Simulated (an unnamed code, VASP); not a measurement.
MgSe: VASP beside the unnamed code

```
Mg Se
1.0
     4.09482    0.00000    0.00000
    -2.04741    3.54622    0.00000
     0.00000    0.00000    6.81672
Mg Se
2 2
Cartesian
  2.0474 1.1821 3.3969
  0.0000 2.3641 6.8052
  2.0474 1.1821 5.9761
  0.0000 2.3641 2.5678
```

Change from the starting cell: equal xx and yy strain of -3 %, crystal datasets.

Alike in both runs: task electric field gradients; functional PBE; k mesh 7 × 7 × 4; occupations fermi-dirac, width 0.01 eV; no spin polarisation.

|  | VASP | unnamed code |
| --- | --- | --- |
| version | VASP 6.6.1 | unnamed code |
| potentials or method | VASP PAW PBE potentials, release 64 (Mg, Se), cutoff 520 eV | all-electron PAW with datasets made for the crystal, scalar-relativistic |

VASP gave:

| Quantity | Value |
| --- | --- |
| gap on the k mesh at the Fermi level (eV) | 2.94 |
| pressure (GPa) | 4.6 |
| traceless stress, the component that is largest in VASP (GPa) | -2.10 |
| rms of the force components (eV/Å) | 0.138 |
| size of Vzz on the site where it differs most (V/Å²) | 15.5 |

Q: Which values does the unnamed code return?

A: gap on the k mesh at the Fermi level (eV): 2.95; pressure (GPa): 4.6; traceless stress, the component that is largest in VASP (GPa): -2.09; rms of the force components (eV/Å): 0.138; size of Vzz on the site where it differs most (V/Å²): 15.0.

Atom by atom the forces differ by 0.001 eV/Å (rms over components). The unnamed code ran all-electron here, and VASP with PAW potentials.

Time and hardware:

- unnamed code: 11 s of wall time on 1 thread of an Arm Neoverse V1, started by `dft run input.yaml --threads 1 --pin off --max-ram 6144MiB --backend cpu --events-out ev --progress --plain --runs-dir out`.

Each time is that of a single run on a shared host, so it is rough. A run may also have computed things that aren't shown. The unnamed code was a development build.
